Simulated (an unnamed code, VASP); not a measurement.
## One calculation of GdMn3, two programs

INCAR

```
PREC     = Accurate       # precision mode
ENCUT    = 520            # plane-wave cutoff, eV
EDIFF    = 1E-6           # SCF threshold, eV
ISMEAR   = 0              # smearing method
SIGMA    = 0.05           # smearing width, eV
LREAL    = F              # projectors in reciprocal space
LASPH    = T              # aspherical terms in the spheres
NELM     = 150            # most SCF steps
ALGO     = Normal         # electronic algorithm
ISIF     = 2              # what is computed and relaxed
LWAVE    = F              # write WAVECAR
LCHARG   = T              # write CHGCAR
ISPIN    = 2              # spin polarisation
MAGMOM   = 8 -3.76 -3.76 -3.76 # initial moments
LORBIT   = 11             # projections on sites
LMAXMIX  = 6              # l up to which the mixer works
LDAU     = T              # DFT+U
LDAUTYPE = 2            
LDAUL    = 3 -1           # shell
LDAUU    = 6 0            # U, eV
LDAUJ    = 0 0          
LDAUPRINT= 1            
GGA      = PE             # functional
LELF     = T              # ELF
LVHAR    = T            
NBANDS   = 40             # bands
```

KPOINTS

```
Automatic mesh
0
Gamma
  8 8 8
```

Contents of POSCAR:

```
GdMn3
1.0
    4.1849333337      0.0000000000      0.0000000000
    0.0000000000      4.1849333337      0.0000000000
    0.0000000000      0.0000000000      4.1849333337
Gd Mn
1 3
Direct
    0.0000000000      0.0000000000      0.0000000000
    0.0000000000      0.5000000000      0.5000000000
    0.5000000000      0.5000000000      0.0000000000
    0.5000000000      0.0000000000      0.5000000000
```

Input for the unnamed code:

```yaml
crystal:
  lattice:
    - [4.1849333337, 0.0, 0.0]
    - [0.0, 4.1849333337, 0.0]
    - [0.0, 0.0, 4.1849333337]
  atoms:
    - { symbol: Gd, position: [0.0, 0.0, 0.0], spin: 7.98 }
    - { symbol: Mn, position: [0.0, 0.5, 0.5], spin: -3.74 }
    - { symbol: Mn, position: [0.5, 0.5, 0.0], spin: -3.74 }
    - { symbol: Mn, position: [0.5, 0.0, 0.5], spin: -3.74 }
basis:
  ecutwfc: 420
  ecutrho_ratio: 4
kpoints:
  mp_grid: { grid: [8, 8, 8] }
hamiltonian:
  xc: pbe
  hubbard:
    sites:
      - { species: Gd, l: f, u_eff: 6.0, starting_ns: start.occupation_matrices }
    ns_hold: { iters: 6 }
scf:
  occupations: { method: gaussian, width: 0.05 }
  lower_state_search: "off"
output:
  forces: true
  stress: true
  eigenvalues: true
  populations: true
  hubbard: { sites: [{ species: Gd, l: f }] }
  write_density: true
  write_potential: true
  elf: true
  volumetric_format: npy
magnetization:
  spin_polarized: true
```

Alike in both runs: task single point; functional PBE; k mesh 8 × 8 × 8; occupations gaussian, width 0.05 eV; collinear spin; Hubbard terms Gd f U = 6.0 eV.

```csv
,VASP,unnamed code
version,VASP 6.6.1,unnamed code
potentials or method,"VASP PAW PBE potentials, release 64 (Gd, Mn_pv)","scalar-relativistic, plane waves, PAW"
plane-wave cutoff (eV),520,420
valence electrons in the cell,57,63
```

VASP gave:

```
gap on the k mesh at the Fermi level (eV)                     : none
pressure (GPa)                                                : -2.8
net moment per atom (μB)                                      : 0.70
size of the moment on the site where the two differ most (μB) : 7.09
```

Task: Which values does the unnamed code return?

Result: gap on the k mesh at the Fermi level (eV): none; pressure (GPa): -3.0; net moment per atom (μB): 0.70; size of the moment on the site where the two differ most (μB): 7.27.

Site moments also hang on the region over which each program counts them. The programs project onto different local orbitals, so the same U acts differently, and such runs can settle in different states. A gap of «none» marks a metal or a gap that the smearing closes. VASP's potentials hold 57 valence electrons a cell and the unnamed code's 63, so a difference there can come from the potentials and not from the codes. The unnamed code's warnings: filled band counts differ across k points.

Neither program's run includes spin-orbit coupling.

Cost of the runs:

- unnamed code: 13 s of wall time on 2 threads of an Arm Neoverse V2, started by `dft run input.yaml --threads 2 --pin off --max-ram 2662MiB --backend cpu --events-out ev --progress --plain --runs-dir out`.

Each time is that of a single run on a shared host, so it is rough. A run may also have computed things that aren't shown. The unnamed code was a development build. These times show the scale of the cost.
